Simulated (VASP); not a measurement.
A run of VASP 6.6.1:

INCAR

```
ALGO     = Normal         # electronic algorithm
EDIFF    = 1E-7           # SCF threshold, eV
EDIFFG   = -0.01          # ionic threshold
ENCUT    = 600            # plane-wave cutoff, eV
GGA      = RE             # functional
GGA_COMPAT= F            
IBRION   = 2              # ionic algorithm
ISIF     = 4              # what is computed and relaxed
ISMEAR   = 0              # smearing method
LASPH    = T              # aspherical terms in the spheres
LCHARG   = F              # write CHGCAR
LREAL    = F              # projectors in reciprocal space
LWAVE    = F              # write WAVECAR
NELM     = 120            # most SCF steps
NELMIN   = 4            
NSW      = 60             # ionic steps
PREC     = Accurate       # precision mode
SIGMA    = 0.05           # smearing width, eV
```

KPOINTS

```
k-points
0
Gamma
  6 6 6
```

Contents of POSCAR:

```
PbO
1.0
    4.0605738519      0.0000000000      0.0000000000
    0.0000000000      4.0605738519      0.0000000000
    0.0000000000      0.0000000000      6.4374500103
Pb O
2 2
Direct
    0.5000000000      0.0000000000      0.1840093513
    0.0000000000      0.5000000000      0.8159906487
    0.0000000000      0.0000000000      0.0000000000
    0.5000000000      0.5000000000      0.0000000000
```

Potentials or basis: VASP PAW PBE potentials, release 64 (Pb_d, O).

Launch:

```bash
$ cat potpaw_PBE.64/Pb_d/POTCAR potpaw_PBE.64/O/POTCAR > POTCAR
$ mpirun -np 1 vasp_std > vasp.out
```

Hardware: 1 thread of Oxide Virtual Turin-like Processor, on a shared host.

How long does it take, and how much memory?

Run time: 8.6 min on 1 thread of Oxide Virtual Turin-like Processor (shared host), peak memory 0.26 GiB. Counts: scf iterations 54, k points 40, ion steps 5.
